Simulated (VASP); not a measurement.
# OsSCl (P1) in VASP: single point with PBE

Aim: the single point of OsSCl with PBE.

All numbers are computed with VASP 6.6.1; they aren't measurements. Logs are shortened: lines on timing, memory, paths and dates and some standing lists are left out, and cuts for length are marked.

## (1) The cell of the first run

The typed cell holds 12 atoms: a = 7.152 Å, b = 3.826 Å, c = 9.269 Å, α = 90.84°, β = 90.33°, γ = 89.48°.

## (2) Single point, PBE

INCAR

```
SYSTEM = OsSCl
PREC = Accurate
ENCUT = 520
EDIFF = 1E-7
ISMEAR = -1
SIGMA = 0.1
LREAL = .FALSE.
LASPH = .TRUE.
NELM = 100
ALGO = Fast
ISIF = 2
LWAVE = .FALSE.
LCHARG = .FALSE.
GGA = PE
NBANDS = 54
```

KPOINTS

```
Automatic mesh
0
Gamma
  3 5 2
  0.5 0 0
```

POSCAR

```
OsSCl
1.0
    7.1514050000      0.0328430000     -0.0202920000
    0.0169300000      3.8260890000     -0.0276440000
   -0.0261590000     -0.0691310000      9.2690600000
S Os Cl
4 4 4
Direct
    0.8383520000      0.2798920000      0.9758260000
    0.6696970000      0.8212400000      0.4442530000
    0.2741270000      0.2453140000      0.5642990000
    0.1860810000      0.7235590000      0.0392000000
    0.1555330000      0.2274730000      0.8745590000
    0.3926440000      0.7274430000      0.3691760000
    0.6245690000      0.1585330000      0.6233430000
    0.8205550000      0.7545080000      0.1481680000
    0.5341880000      0.2526370000      0.1683160000
    0.9673710000      0.8001510000      0.6895500000
    0.0201070000      0.2531420000      0.3168140000
    0.4947810000      0.7295030000      0.8214120000
```

Potentials or basis: VASP PAW PBE potentials, release 64 (S, Os, Cl).

The run is started by

```console
cat potpaw_PBE.64/S/POTCAR potpaw_PBE.64/Os/POTCAR potpaw_PBE.64/Cl/POTCAR > POTCAR
mpirun -np 1 vasp_std > vasp.out
```

OUTCAR:

```text
SYSTEM = OsSCl
   PREC = Accurate
   ENCUT = 520
   EDIFF = 1E-7
   ISMEAR = -1
   LREAL = .FALSE.
   LASPH = .TRUE.
   NELM = 100
   ISIF = 2
   GGA = PE

 ion  position               nearest neighbor table
   1  0.838  0.280  0.976-   8 2.40   5 2.47   8 2.59
   2  0.670  0.821  0.444-   7 2.11   6 2.13   8 2.96   7 3.07
   3  0.274  0.245  0.564-   7 2.58   6 2.75   6 2.79   5 3.00
   4  0.186  0.724  0.039-   5 2.43   5 2.48   8 2.81
   5  0.156  0.227  0.875-   4 2.43   1 2.47   4 2.48  10 2.71   3 3.00
   6  0.393  0.727  0.369-   2 2.13   3 2.75   9 2.77   3 2.79   9 2.95   7 3.30
   7  0.625  0.159  0.623-   2 2.11   3 2.58  12 2.66  10 2.87  12 2.98   2 3.07   6 3.30
   8  0.821  0.755  0.148-   1 2.40   1 2.59   9 2.79   4 2.81   9 2.83  11 2.84  11 2.86   2 2.96

   9  0.534  0.253  0.168-   6 2.77   8 2.79   8 2.83   6 2.95
  10  0.967  0.800  0.690-   5 2.71   7 2.87
  11  0.020  0.253  0.317-   8 2.84   8 2.86
  12  0.495  0.730  0.821-   7 2.66   7 2.98

  LATTYP: Found a triclinic cell.
 ALAT       =    10.4266455483
 B/A-ratio  =     0.3669661832
 C/A-ratio  =     1.6304029509
 COS(alpha) =     0.0004087846
 COS(beta)  =     0.5752575489
 COS(gamma) =     0.7277336872

  Lattice vectors:

 A1 = (  -7.1175450000,   7.6193350000,  -0.0349960000)
 A2 = (   0.0169300000,   3.8260890000,  -0.0276440000)
 A3 = ( -14.2766510000,   0.0034450000,  -9.2284760000)

Analysis of symmetry for initial positions (statically):
=====================================================================
 Subroutine PRICEL returns:
 Original cell was already a primitive cell.

 Routine SETGRP: Setting up the symmetry group for a
 triclinic supercell.

 Subroutine GETGRP returns: Found  1 space group operations
 (whereof  1 operations were pure point group operations)
 out of a pool of  2 trial point group operations.

The static configuration has the point symmetry C_1 .

Analysis of symmetry for dynamics (positions and initial velocities):
=====================================================================
 Subroutine PRICEL returns:
 Original cell was already a primitive cell.

 Routine SETGRP: Setting up the symmetry group for a
 triclinic supercell.

 Subroutine GETGRP returns: Found  1 space group operations
 (whereof  1 operations were pure point group operations)
 out of a pool of  2 trial point group operations.
[... 120 lines left out ...]
   POTIM  = 0.5000    time-step for ionic-motion
   TEBEG  =    0.0;   TEEND  =   0.0 temperature during run
   PSTRESS=    0.0 pullay stress
   NELECT =      84.0000    total number of electrons
   NUPDOWN=      -1.0000    fix difference up-down
   EMIN   =  10.00;   EMAX   =-10.00  energy-range for DOS
   EFERMI =   0.00;   METHOD = LEGACY
   ISMEAR =    -1;   SIGMA  =   0.10  broadening in eV -4-tet -1-fermi 0-gaus
   EFERMI_NEDOS =   21; number of points for ismear=-14 and -15
   IALGO  =     68    algorithm
   IMIX   =      4    mixing-type and parameters
     AMIX     =   0.40;   BMIX     =  1.00
     AMIX_MAG =   1.60;   BMIX_MAG =  1.00
  volume/ion in A,a.u.               =      21.13       142.61
  Fermi-wavevector in a.u.,A,eV,Ry     =   1.132711  2.140513 17.456738  1.283034
  Thomas-Fermi vector in A             =   2.269412
   LORBIT       =      0    0 simple, 1 ext, 2 COOP (PROOUT), +10 PAW based schemes
   GGA     = PE    functional components
   LHFCALC =     F    Hartree Fock is set to
   AEXX    =    0.0000 exact exchange contribution
   IVDW    =     0    specifies the selected vdW correction
   LEPSILON=     F    determine dielectric tensor
   LRPA    =     F    only Hartree local field effects (RPA)
 non-spin polarized calculation
 RMM-DIIS sequential band-by-band and
  energy-cutoff  :      520.00
  volume of cell :      253.60
 maximum number of plane-waves:      6854
 NGX is ok and might be reduce to    54
   NGX = 27   NGY = 15   NGZ = 35

 number of electron      84.0000005 magnetization

 Free energy of the ion-electron system (eV)
  ---------------------------------------------------
  ext. energy  EPLUGINS =         0.00000000
  ---------------------------------------------------
  free energy    TOTEN  =       -59.71757131 eV

  energy without entropy =      -59.29062832  energy(sigma->0) =      -59.50409981

 E-fermi :   4.1460     XC(G=0): -10.1076

 val. band max:        4.1348601641   @ k =   0.5000  -0.0000   0.0000
 cond. band min:       4.1530963914   @ k =  -0.1667   0.4000   0.0000
 fundamental gap:      0.0182362273
 Fermi energy:         4.1459794552

 k-point     1 :       0.1667    0.0000    0.0000
  band No.  band energies     occupation
      1     -11.9880      2.00000
      2     -11.3457      2.00000
      3     -11.0781      2.00000
      4     -10.8893      2.00000
      5      -9.9819      2.00000
      6      -9.4035      2.00000
[... 901 lines left out ...]
     53       7.1065      0.00000
     54       7.2602      0.00000

------------------------ aborting loop because EDIFF is reached ----------------------------------------

  FORCE on cell =-STRESS in cart. coord.  units (eV):
  Direction    XX          YY          ZZ          XY          YZ          ZX
  --------------------------------------------------------------------------------------
  -------------------------------------------------------------------------------------
  Total      -12.6328447    -25.7551317    -17.0404402      1.9835619      1.8158072      4.9562171
  in kB      -79.8114552   -162.7150968   -107.6576467     12.5316955     11.4718594     31.3122583
  external PRESSURE =    -116.7280663 kB  Pullay stress =       0.0000000 kB

 VOLUME and BASIS-vectors are now :
 -----------------------------------------------------------------------------
  energy-cutoff  :      520.00
  volume of cell :      253.60
      direct lattice vectors                 reciprocal lattice vectors
     7.151405000  0.032843000 -0.020292000     0.139836598 -0.000615943  0.000390051
     0.016930000  3.826089000 -0.027644000    -0.001194885  0.261382845  0.001946087
    -0.026159000 -0.069131000  9.269060000     0.000302569  0.000778199  0.107892463

 POSITION                                       TOTAL-FORCE (eV/Angst)
 -----------------------------------------------------------------------------------
      5.97461      1.03097      9.02024         1.389791     -0.395689      0.921569
      4.79156      3.13342      4.08152         0.291097     -1.355466      0.343738
      1.94978      0.90859      5.21818         3.318568      0.013340     -1.769529
      1.34197      2.77180      0.33957        -1.504113      0.305853     -1.504537
      1.09325      0.81498      8.09690        -2.135197     -0.226009      2.261559
      2.81061      2.77064      3.39384        -1.066969     -0.532737      1.218941
      4.45292      0.58398      5.76075        -1.894948      0.413480      0.678213
      5.87702      2.90352      1.33587         2.658027      0.125325     -1.975145
      3.82007      0.97252      1.54231        -0.689547      0.195433      1.337915
      6.91357      3.04555      6.34973        -0.024230      0.663939      0.746439
      0.13979      0.94730      2.92916        -0.901254      0.151841     -1.020493
      3.52924      2.75061      7.58351         0.558776      0.640689     -1.238669
 -----------------------------------------------------------------------------------
    total drift:                                0.000169      0.000006     -0.000112

  FREE ENERGIE OF THE ION-ELECTRON SYSTEM (eV)
  ---------------------------------------------------
  free  energy   TOTEN  =       -59.7175713062 eV

  energy  without entropy=      -59.2906283152  energy(sigma->0) =      -59.50409981
```

OSZICAR:

```text
N       E                     dE             d eps       ncg     rms          rms(c)
[... 13 lines left out ...]
RMM:  14    -0.597182069700E+02    0.78892E-02   -0.14799E-02  2064   0.471E-01    0.444E-01
RMM:  15    -0.597180015095E+02    0.20546E-03   -0.45411E-03  2393   0.241E-01    0.261E-01
RMM:  16    -0.597176149154E+02    0.38659E-03   -0.76005E-04  2179   0.102E-01    0.999E-02
RMM:  17    -0.597175716860E+02    0.43229E-04   -0.28646E-04  2282   0.536E-02    0.450E-02
RMM:  18    -0.597175715876E+02    0.98383E-07   -0.63746E-05  2452   0.269E-02    0.210E-02
RMM:  19    -0.597175713694E+02    0.21825E-06   -0.14986E-05  2400   0.114E-02    0.665E-03
RMM:  20    -0.597175712855E+02    0.83895E-07   -0.35247E-06  2416   0.526E-03    0.312E-03
RMM:  21    -0.597175713062E+02   -0.20701E-07   -0.61163E-07  1638   0.235E-03
   1 F= -.59717571E+02 E0= -.59504100E+02  d E =-.426943E+00
```

It took 10 min on 1 thread of Intel Xeon Platinum 8375C at 2.90GHz (Ice Lake), shared host; peak memory 0.42 GiB.

Results:

| Property | Result |
| --- | --- |
| Free energy | -59.7176 eV |
| Pressure | -11.7 GPa |
| Largest force | 3.761 eV/Å |
| Band gap on the k mesh | zero (bands 42 and 43 overlap by 0.12 eV) |

Forces on the atoms (eV/Å):
```
S    1.390 -0.396  0.922
S    0.291 -1.355  0.344
S    3.319  0.013 -1.770
S   -1.504  0.306 -1.505
Os  -2.135 -0.226  2.262
Os  -1.067 -0.533  1.219
Os  -1.895  0.413  0.678
Os   2.658  0.125 -1.975
Cl  -0.690  0.195  1.338
Cl  -0.024  0.664  0.746
Cl  -0.901  0.152 -1.020
Cl   0.559  0.641 -1.239
```

Caveat: the cell stands under tension; spin-orbit coupling is left out, which moves the levels of the heavy elements; forces of over 1 eV/Å act on the atoms, so gaps and moduli don't describe the material at rest.
